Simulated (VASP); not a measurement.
Crystal: CoO.

```
Co O
1.0
     1.50547    0.86918    2.43993
    -1.50547    0.86918    2.43993
     0.00000   -1.73837    2.43993
Co O
1 1
Direct
  0.00000 0.00000 0.00000
  0.50000 0.50000 0.50000
```

| Item | Value |
| --- | --- |
| Program | VASP 6.6.1 |
| Task | relaxation of cell and atoms |
| Functional | PBEsol |
| Potentials or basis | VASP PAW PBE potentials, release 64 (Co, O) |
| Cutoff | 600 eV |
| k mesh | 18 × 18 × 18 |
| Occupations | gaussian, width 0.1 eV |
| Spin | collinear spin, ferromagnetic start |
| Starting moments | [3.0, 1.0] μB |

At the start: pressure -9.9 GPa; volume 9.58 Å³/atom.

Q: How do energy, volume and symmetry change on relaxing?

A: Over 31 steps the energy falls by 26.0 meV/atom and the volume is 8.91 Å³/atom (-7.0 %); space group Fm-3m (No. 225, to 0.1 Å) before, R-3m (No. 166, to 0.1 Å); moment 2.65 μB per cell.

Step by step:
```tsv
step	energy change (eV)	largest force (eV/Å)	pressure (GPa)	volume (Å³)
1	0.0000	0.0000	-9.93	19.16
2	-0.0321	0.0000	4.21	17.56
3	-0.0376	0.0000	-0.04	17.98
4	-0.0376	0.0000	0.17	17.96
5	-0.0377	0.0000	-0.13	17.98
6	-0.0379	0.0000	-0.86	18.05
7	-0.0379	0.0000	-2.14	18.19
8	-0.0380	0.0000	-1.39	18.12
9	-0.0380	0.0000	-1.32	18.12
10	-0.0381	0.0000	-1.50	18.13
11	-0.0382	0.0000	-1.60	18.13
12	-0.0384	0.0000	-1.77	18.15
13	-0.0388	0.0000	-2.17	18.19
14	-0.0397	0.0000	-2.91	18.26
15	-0.0406	0.0000	-4.32	18.39
16	-0.0405	0.0000	-3.87	18.35
17	-0.0407	0.0000	-3.95	18.35
18	-0.0413	0.0000	-4.19	18.37
19	-0.0420	0.0000	-4.62	18.39
20	-0.0415	0.0000	-5.49	18.43
21	-0.0421	0.0000	-4.74	18.40
22	-0.0430	0.0000	-4.57	18.37
23	-0.0454	0.0000	-4.00	18.30
24	-0.0491	0.0000	-2.83	18.14
25	-0.0517	0.0000	-0.41	17.82
26	-0.0518	0.0000	-0.66	17.86
27	-0.0517	0.0000	-0.72	17.87
28	-0.0518	0.0000	-0.60	17.86
29	-0.0520	0.0000	-0.33	17.84
30	-0.0520	0.0000	0.31	17.80
31	-0.0521	0.0000	-0.03	17.82
```

Final structure:
```cif
data_structure
_symmetry_space_group_name_H-M 'P 1'
_symmetry_Int_Tables_number 1
_cell_length_a 2.8308
_cell_length_b 2.8308
_cell_length_c 2.8308
_cell_angle_alpha 65.090
_cell_angle_beta 65.090
_cell_angle_gamma 65.090
_cell_volume 17.82
loop_
_atom_site_label
_atom_site_type_symbol
_atom_site_fract_x
_atom_site_fract_y
_atom_site_fract_z
_atom_site_occupancy
Co1 Co 0.00000 0.00000 0.00000 1
O1 O 0.50000 0.50000 0.50000 1
```

Caveat: the PAW data sets were made with another functional, which shifts forces and pressure a little; a cell with one magnetic atom can't hold antiferromagnetic order, which such compounds often take.

Time and hardware: the PBEsol cell relaxation behind this (2 atoms in its input) needed 41 min of wall time on 4 MPI ranks of virtual AMD Turin. Launch command: `mpirun -np 4 vasp_std > vasp.out`. The host was shared with other jobs.
